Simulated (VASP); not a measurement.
# Rh (Fm-3m) in VASP: single point with r2SCAN

Aim: the single point of Rh with r2SCAN.

All numbers are computed with VASP 6.6.1; they aren't measurements. Logs are shortened: lines on timing, memory, paths and dates and some standing lists are left out, and cuts for length are marked.

### Step 1. The cell of the first run

It takes space group Fm-3m (No. 225, cubic). Conventional cell: a = 3.802 Å, b = 3.802 Å, c = 3.802 Å, α = 90.00°, β = 90.00°, γ = 90.00°. Within 3.5 Å of Rh (site symmetry m-3m) lie 12 Rh at 2.69 Å.

### Step 2. Single point, r2SCAN

Contents of POSCAR:

```
Rh
1.0
    0.0000000000      1.9011152477      1.9011152477
    1.9011152477      0.0000000000      1.9011152477
    1.9011152477      1.9011152477      0.0000000000
Rh
1
Direct
    0.0000000000      0.0000000000      0.0000000000
```

Contents of INCAR.step1:

```
SYSTEM = Rh
PREC = Accurate
ENCUT = 550
ISMEAR = -1
SIGMA = 0.1
LREAL = .FALSE.
LASPH = .TRUE.
NELM = 120
NBANDS = 14
GGA = PE
ALGO = Normal
EDIFF = 1E-5
LWAVE = .TRUE.
LCHARG = .FALSE.
GGA_COMPAT = .FALSE.
```

Contents of INCAR.step2:

```
SYSTEM = Rh
PREC = Accurate
ENCUT = 550
EDIFF = 1E-6
ISMEAR = -1
SIGMA = 0.1
LREAL = .FALSE.
LASPH = .TRUE.
NELM = 120
ALGO = Normal
ISIF = 2
LWAVE = .FALSE.
LCHARG = .FALSE.
METAGGA = R2SCAN
LMIXTAU = .TRUE.
NBANDS = 14
ISTART = 1
GGA_COMPAT = .FALSE.
```

Contents of KPOINTS:

```
regular mesh
0
G
  9 9 9
  0 0 0
```

Potentials or basis: VASP PAW PBE potentials, release 64 (Rh_pv).

The run is started by

```
$ cat potpaw_PBE.64/Rh_pv/POTCAR > POTCAR
$ cp INCAR.step1 INCAR
$ mpirun -np 1 vasp_std > vasp.out
$ cp INCAR.step2 INCAR
$ mpirun -np 1 vasp_std > vasp.out
```

OUTCAR:

```text
SYSTEM = Rh
   PREC = Accurate
   ENCUT = 550
   EDIFF = 1E-6
   ISMEAR = -1
   LREAL = .FALSE.
   LASPH = .TRUE.
   NELM = 120
   ISIF = 2
   METAGGA = R2SCAN
   ISTART = 1

 ion  position               nearest neighbor table
   1  0.000  0.000  0.000-

  LATTYP: Found a face centered cubic cell.
 ALAT       =     3.8022304954

  Lattice vectors:

 A1 = (   0.0000000000,   1.9011152477,   1.9011152477)
 A2 = (   1.9011152477,   0.0000000000,   1.9011152477)
 A3 = (   1.9011152477,   1.9011152477,   0.0000000000)

Analysis of symmetry for initial positions (statically):
=====================================================================
 Subroutine PRICEL returns:
 Original cell was already a primitive cell.

 Routine SETGRP: Setting up the symmetry group for a
 face centered cubic supercell.

 Subroutine GETGRP returns: Found 48 space group operations
 (whereof 48 operations were pure point group operations)
 out of a pool of 48 trial point group operations.

The static configuration has the point symmetry O_h .

Analysis of symmetry for dynamics (positions and initial velocities):
=====================================================================
 Subroutine PRICEL returns:
 Original cell was already a primitive cell.

 Routine SETGRP: Setting up the symmetry group for a
 face centered cubic supercell.

 Subroutine GETGRP returns: Found 48 space group operations
 (whereof 48 operations were pure point group operations)
 out of a pool of 48 trial point group operations.

The dynamic configuration has the point symmetry O_h .

 Subroutine INISYM returns: Found 48 space group operations
 (whereof 48 operations are pure point group operations),
 and found     1 'primitive' translations

----------------------------------------------------------------------------------------

                                     Primitive cell

  volume of cell :      13.7422

  direct lattice vectors                    reciprocal lattice vectors
     0.000000000  1.901115248  1.901115248    -0.263003519  0.263003519  0.263003519
     1.901115248  0.000000000  1.901115248     0.263003519 -0.263003519  0.263003519
     1.901115248  1.901115248  0.000000000     0.263003519  0.263003519 -0.263003519

  length of vectors
     2.688582967  2.688582967  2.688582967     0.455535457  0.455535457  0.455535457

  position of ions in fractional coordinates (direct lattice)
     0.000000000  0.000000000  0.000000000

  ion indices of the primitive-cell ions
   primitive index   ion index
                 1           1

----------------------------------------------------------------------------------------

 KPOINTS: regular mesh

Automatic generation of k-mesh.
 Grid dimensions read from file:
 generate k-points for:    9    9    9

 Generating k-lattice:

  Cartesian coordinates                     Fractional coordinates (reciprocal lattice)
    -0.029222613  0.029222613  0.029222613     0.111111111  0.000000000  0.000000000
     0.029222613 -0.029222613  0.029222613     0.000000000  0.111111111  0.000000000
     0.029222613  0.029222613 -0.029222613     0.000000000  0.000000000  0.111111111

  Length of vectors
     0.050615051  0.050615051  0.050615051

  Shift w.r.t. Gamma in fractional coordinates (k-lattice)
     0.000000000  0.000000000  0.000000000

 Subroutine IBZKPT returns following result:
 ===========================================

 Found     35 irreducible k-points:

 Following reciprocal coordinates:
            Coordinates               Weight
  0.000000  0.000000  0.000000      1.000000
  0.111111  0.000000  0.000000      8.000000
  0.222222  0.000000  0.000000      8.000000
  0.333333  0.000000  0.000000      8.000000
  0.444444  0.000000  0.000000      8.000000
  0.111111  0.111111  0.000000      6.000000
[... 16 lines left out ...]
 -0.333333  0.333333  0.000000     12.000000
  0.444444  0.444444  0.000000      6.000000
 [... further k-points ...]
   k-points           NKPTS =     35   k-points in BZ     NKDIM =     35   number of bands    NBANDS=     14
   number of dos      NEDOS =    301   number of ions     NIONS =      1
   total plane-waves  NPLWV =  13824
   dimension x,y,z NGX =    24 NGY =   24 NGZ =   24
   dimension x,y,z NGXF=    48 NGYF=   48 NGZF=   48
   ions per type =               1
   NGX,Y,Z   is equivalent  to a cutoff of  14.84, 14.84, 14.84 a.u.
   NGXF,Y,Z  is equivalent  to a cutoff of  29.68, 29.68, 29.68 a.u.
 SYSTEM =  Rh
   PREC   = accura    normal or accurate (medium, high low for compatibility)
   ISTART =      1    job   : 0-new  1-cont  2-samecut
   ICHARG =      0    charge: 1-file 2-atom 10-const
   ISPIN  =      1    spin polarized calculation?
   LNONCOLLINEAR =      F non collinear calculations
   LSORBIT =      F    spin-orbit coupling
   LASPH  =      T    aspherical Exc in radial PAW
   ENCUT  =  550.0 eV  40.42 Ry    6.36 a.u.   5.14  5.14  5.14*2*pi/ulx,y,z
   NELM   =    120;   NELMIN=  2; NELMDL=  0     # of ELM steps
   EDIFF  = 0.1E-05   stopping-criterion for ELM
   LREAL  =      F    real-space projection
   EDIFFG = 0.1E-04   stopping-criterion for IOM
   NSW    =      0    number of steps for IOM
   IBRION =     -1    ionic relax: 0-MD 1-quasi-New 2-CG
   NFREE  =      0    steps in history (QN), initial steepest desc. (CG)
   ISIF   =      2    stress and relaxation
   ISYM   =      2    0-nonsym 1-usesym 2-fastsym
   POTIM  = 0.5000    time-step for ionic-motion
   TEBEG  =    0.0;   TEEND  =   0.0 temperature during run
   PSTRESS=    0.0 pullay stress
   NELECT =      15.0000    total number of electrons
   NUPDOWN=      -1.0000    fix difference up-down
   EMIN   =  10.00;   EMAX   =-10.00  energy-range for DOS
   EFERMI =   0.00;   METHOD = LEGACY
   ISMEAR =    -1;   SIGMA  =   0.10  broadening in eV -4-tet -1-fermi 0-gaus
   EFERMI_NEDOS =   21; number of points for ismear=-14 and -15
   IALGO  =     38    algorithm
   IMIX   =      4    mixing-type and parameters
     AMIX     =   0.40;   BMIX     =  1.00
     AMIX_MAG =   1.60;   BMIX_MAG =  1.00
  volume/ion in A,a.u.               =      13.74        92.74
  Fermi-wavevector in a.u.,A,eV,Ry     =   1.685596  3.185314 38.657330  2.841234
  Thomas-Fermi vector in A             =   2.768411
   LORBIT       =      0    0 simple, 1 ext, 2 COOP (PROOUT), +10 PAW based schemes
   METAGGA = R2SCAN    functional components
   LHFCALC =     F    Hartree Fock is set to
   AEXX    =    0.0000 exact exchange contribution
   IVDW    =     0    specifies the selected vdW correction
   LEPSILON=     F    determine dielectric tensor
   LRPA    =     F    only Hartree local field effects (RPA)
 non-spin polarized calculation
  energy-cutoff  :      550.00
  volume of cell :       13.74
 maximum number of plane-waves:       419
 NGX is ok and might be reduce to    24

 number of electron      15.0000002 magnetization

 Free energy of the ion-electron system (eV)
  ---------------------------------------------------
  ext. energy  EPLUGINS =         0.00000000
  ---------------------------------------------------
  free energy    TOTEN  =       -24.14578109 eV

  energy without entropy =      -24.10436816  energy(sigma->0) =      -24.12507462

 E-fermi :  11.6808     XC(G=0): -15.2097

 val. band max:       11.6696744360   @ k =  -0.4444   0.4444   0.1111
 cond. band min:      11.7023209794   @ k =  -0.3333   0.3333   0.0000
 fundamental gap:      0.0326465434
 Fermi energy:        11.6808367782

 k-point     1 :       0.0000    0.0000    0.0000
  band No.  band energies     occupation
      1     -36.0488      2.00000
      2     -36.0488      2.00000
      3     -36.0488      2.00000
      4       3.5584      2.00000
      5       8.5652      2.00000
      6       8.5652      2.00000
      7       8.5652      2.00000
      8      10.6710      1.99992
      9      10.6710      1.99992
     10      28.4636      0.00000
     11      29.1103      0.00000
     12      34.2089      0.00000
     13      34.2089      0.00000
     14      34.2089      0.00000

 k-point     2 :       0.1111    0.0000    0.0000
  band No.  band energies     occupation
      1     -36.1440      2.00000
      2     -36.0616      2.00000
      3     -36.0616      2.00000
      4       4.0630      2.00000
      5       8.3626      2.00000
      6       8.7488      2.00000
      7       8.7488      2.00000
      8      10.5826      1.99997
      9      10.5826      1.99997
     10      29.1104      0.00000
     11      29.1489      0.00000
     12      31.9877      0.00000
     13      34.9408      0.00000
     14      34.9408      0.00000

 k-point     3 :       0.2222    0.0000    0.0000
  band No.  band energies     occupation
      1     -36.3815      2.00000
      2     -36.0939      2.00000
      3     -36.0939      2.00000
      4       5.1872      2.00000
      5       8.2816      2.00000
      6       8.9487      2.00000
      7       8.9487      2.00000
      8      10.7142      1.99987
      9      10.7142      1.99987
     10      28.4886      0.00000
     11      29.1119      0.00000
     12      30.1645      0.00000
     13      36.8009      0.00000
     14      36.8009      0.00000
[... 324 lines left out ...]
 k-point    23 :      -0.3333    0.3333    0.0000
  band No.  band energies     occupation
      1     -36.5822      2.00000
      2     -36.5779      2.00000
      3     -36.2392      2.00000
      4       6.4960      2.00000
      5       7.4881      2.00000
      6       8.7337      2.00000
      7      10.4216      1.99999
      8      11.7023      0.89299
      9      18.7649      0.00000
     10      22.1231      0.00000
     11      24.3882      0.00000
     12      29.1109      0.00000
     13      31.1308      0.00000
     14      32.8036      0.00000

 k-point    24 :       0.4444    0.4444    0.0000
  band No.  band energies     occupation
      1     -36.7700      2.00000
      2     -36.3288      2.00000
      3     -36.3288      2.00000
      4       5.2856      2.00000
      5       5.6342      2.00000
      6      12.2035      0.01069
      7      12.5859      0.00023
      8      12.5859      0.00023
      9      14.5438      0.00000
     10      25.4383      0.00000
     11      26.1316      0.00000
     12      26.1316      0.00000
     13      29.1107      0.00000
     14      35.8095      0.00000

 [... further k-points ...]

------------------------ aborting loop because EDIFF is reached ----------------------------------------

  FORCE on cell =-STRESS in cart. coord.  units (eV):
  Direction    XX          YY          ZZ          XY          YZ          ZX
  --------------------------------------------------------------------------------------
  -------------------------------------------------------------------------------------
  Total        0.0945360      0.0945360      0.0945360      0.0000000     -0.0000000      0.0000000
  in kB       11.0217989     11.0217989     11.0217989      0.0000000     -0.0000000      0.0000000
  external PRESSURE =      11.0217989 kB  Pullay stress =       0.0000000 kB

 VOLUME and BASIS-vectors are now :
 -----------------------------------------------------------------------------
  energy-cutoff  :      550.00
  volume of cell :       13.74
      direct lattice vectors                 reciprocal lattice vectors
     0.000000000  1.901115248  1.901115248    -0.263003519  0.263003519  0.263003519
     1.901115248  0.000000000  1.901115248     0.263003519 -0.263003519  0.263003519
     1.901115248  1.901115248  0.000000000     0.263003519  0.263003519 -0.263003519

 POSITION                                       TOTAL-FORCE (eV/Angst)
 -----------------------------------------------------------------------------------
      0.00000      0.00000      0.00000         0.000000      0.000000      0.000000
 -----------------------------------------------------------------------------------
    total drift:                               -0.000000      0.000000      0.000000

  FREE ENERGIE OF THE ION-ELECTRON SYSTEM (eV)
  ---------------------------------------------------
  free  energy   TOTEN  =       -24.1457810860 eV

  energy  without entropy=      -24.1043681617  energy(sigma->0) =      -24.12507462
```

Wall time 43 s (1 thread of Intel Xeon 8481C, shared host); peak memory 0.15 GiB.

What came out:

```
Free energy            : -24.1458 eV
Pressure               : 1.1 GPa
Band gap on the k mesh : zero (an odd number of electrons rules out a gap without spin polarisation)
```

Levels at points of the mesh, in eV from the Fermi level:
```csv
k point,band 4,band 5,band 6,band 7,band 8,band 9,band 10,band 11,band 12,band 13
"(0.00, 0.00, 0.00)",-8.12,-3.12,-3.12,-3.12,-1.01,-1.01,16.78,17.43,22.53,22.53
```

Caveat: an empty level that is flat over the whole mesh can mark a ghost state of the potentials, or a narrow d or f band; the PAW data sets were made with another functional, which shifts forces and pressure a little.

The gap in the log of VASP goes by the Fermi energy; the results here count the filled bands.